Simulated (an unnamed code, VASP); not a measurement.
## OsIF: VASP beside the unnamed code

```
Os F I
1.0
     3.77032    0.00000    0.00000
    -1.88516    3.26519    0.00000
     0.00000    0.00000   29.52740
Os F I
1 1 1
Direct
  0.00000 0.00000 0.30785
  0.33333 0.66667 0.34137
  0.66667 0.33333 0.26518
```

Alike in both runs: task single point; functional r2SCAN; k mesh 12 × 12 × 1; no spin polarisation.

```csv
,VASP,unnamed code
version,VASP 6.6.1,unnamed code
potentials or method,"VASP PAW PBE potentials, release 64 (Os, F, I)","plane waves, PAW"
plane-wave cutoff (eV),520,500
occupations,"gaussian, width 0.01 eV",fixed
valence electrons in the cell,22,40
```

|  | VASP | unnamed code | unnamed code less VASP |
| --- | --- | --- | --- |
| gap on the k mesh at the Fermi level (eV) | 1.67 | 1.69 | +0.012 |
| rms of the force components (eV/Å) | 0.012 | 0.001 | -0.0114 |

VASP's potentials were made for PBE, not for r2SCAN. Atom by atom the forces differ by 0.012 eV/Å (rms over components). VASP's potentials hold 22 valence electrons a cell and the unnamed code's 40, so a difference there can come from the potentials and not from the codes.

Spin-orbit coupling is off throughout.

How long it took:

|  | VASP | unnamed code |
| --- | --- | --- |
| wall time | not given | 25 s |
| run on | 1 core | 4 threads |
| processor | Intel Xeon 6975P-C (Granite Rapids) | Arm Neoverse N1 |
| launch command | `mpirun -np 1 vasp_std > vasp.out` | `dft run input.yaml --threads 4 --pin off --max-ram 5529MiB --backend cpu --events-out ev --progress --plain --runs-dir out` |

Each run was timed once on a host shared with other jobs, which can slow it. A run may also have computed things that aren't shown. The unnamed code was a development build. These times show the scale of the cost.
